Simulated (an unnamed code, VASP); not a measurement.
Two plane-wave programs on Cd2SeO

File POSCAR:

```
Cd2SeO
1.0
    4.0169407759      0.0000000000      0.0000000000
    0.0000000000      4.0169407759      0.0000000000
    0.0000000000      0.0000000000      5.3610939013
O Cd Se
1 2 1
Direct
    0.0000000000      0.0000000000      0.0000000000
    0.0000000000      0.5000000000      0.8125683708
    0.5000000000      0.0000000000      0.1874316292
    0.5000000000      0.5000000000      0.5000000000
```

Contents of INCAR.step1:

```
SYSTEM = Cd2SeO
  PREC = Accurate
  ENCUT = 520
  ISMEAR = -1
  SIGMA = 0.02
  LREAL = .False.
  LASPH = .True.
  NELM = 60
  NBANDS = 26
  GGA = PE
  ALGO = Normal
  EDIFF = 1E-4
  LWAVE = .True.
  LCHARG = .False.
```

Contents of INCAR.step2:

```
SYSTEM = Cd2SeO
  PREC = Accurate
  ENCUT = 520
  EDIFF = 1E-7
  ISMEAR = -1
  SIGMA = 0.02
  LREAL = .False.
  LASPH = .True.
  NELM = 60
  ALGO = Normal
  ISIF = 2
  LWAVE = .False.
  LCHARG = .False.
  METAGGA = R2SCAN
  LMIXTAU = .True.
  NBANDS = 26
  ISTART = 1
```

File KPOINTS:

```
Automatic mesh
0
Gamma
  6 6 6
  0 0 0
```

Input for the unnamed code:

```yaml
crystal:
  lattice:
    - [4.0169407759, 0.0, 0.0]
    - [0.0, 4.0169407759, 0.0]
    - [0.0, 0.0, 5.3610939013]
  atoms:
    - { symbol: O, position: [0.0, 0.0, 0.0] }
    - { symbol: Cd, position: [0.0, 0.5, 0.8125683708] }
    - { symbol: Se, position: [0.5, 0.5, 0.5] }
    - { symbol: Cd, position: [0.5, 0.0, 0.1874316292] }
kpoints:
  mp_grid: { grid: [6, 6, 6] }
  band_path:
    path:
      - [0.0, 0.0, 0.0]
      - [0.0, 0.5, 0.0]
      - [0.5, 0.5, 0.0]
      - [0.0, 0.0, 0.5]
      - [0.0, 0.5, 0.5]
      - [0.5, 0.5, 0.5]
      - [0.0, 0.0, 0.05]
    npoints: 1
hamiltonian:
  xc: r2scan
scf:
  occupations: { method: fermi_dirac, width: 0.02 }
  n_extra_bands: 5
output:
  forces: true
  stress: true
  eigenvalues: true
```

Alike in both runs: task single point; functional r2SCAN; k mesh 6 × 6 × 6; occupations fermi-dirac, width 0.02 eV; no spin polarisation.

|  | VASP | unnamed code |
| --- | --- | --- |
| version | VASP 6.6.1 | unnamed code |
| potentials or method | VASP PAW PBE potentials, release 64 (O, Cd, Se) | plane waves, PAW |
| plane-wave cutoff (eV) | 520 | 500 |
| valence electrons in the cell | 36 | 62 |

```tsv
	VASP	unnamed code	unnamed code less VASP
pressure (GPa)	0.6	0.0	-0.65
rms of the force components (eV/Å)	0.022	0.004	-0.0185
```

VASP's potentials were made for PBE, not for r2SCAN. VASP's potentials hold 36 valence electrons a cell and the unnamed code's 62, so a difference there can come from the potentials and not from the codes.

Cost of the runs:

- unnamed code: 30 s of wall time on 2 threads of an Arm Neoverse N1, started by `dft run input.yaml --threads 2 --pin off --max-ram 2764MiB --backend cpu --events-out ev --progress --plain --runs-dir out`.

Each run was timed once on a host shared with other jobs, which can slow it. A run may also have computed things that aren't shown. The unnamed code was a development build.
